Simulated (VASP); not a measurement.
# C: single point with PBEsol

System: C, a sheet with vacuum.

```
CELL_PARAMETERS angstrom
2.45869 0.00000 0.00000
-1.22934 2.12929 0.00000
0.00000 0.00000 23.80000
ATOMIC_POSITIONS crystal
C 0.33333 0.66667 0.29412
C 0.66667 0.33333 0.29412
```

```
Program                : VASP 6.6.1
Task                   : single point
Functional             : PBEsol
Potentials or basis    : VASP PAW PBE potentials, release 64 (C)
Cutoff                 : 520 eV
k mesh                 : 18 × 18 × 1
Occupations            : gaussian, width 0.03 eV
Spin                   : no spin polarisation
Dipole correction      : yes
Further INCAR settings : ALGO = Normal; EDIFF = 1e-06; NBANDS = 11; NELMDL = -8
```

```
Band gap on the k mesh : zero (filled and empty bands touch)
```

Levels at points of the mesh, in eV from the Fermi level:
```csv
k point,band 2,band 3,band 4,band 5,band 6,band 7
"(0.00, 0.00, 0.00)",-7.71,-3.00,-3.00,3.38,4.16,4.40
"(0.50, 0.00, 0.00)",-13.30,-6.43,-2.38,1.66,7.43,11.26
```

Run time: 70 s on 1 thread of Intel(R) Xeon(R) Processor (Emerald Rapids), on a shared host, peak memory 0.23 GiB.
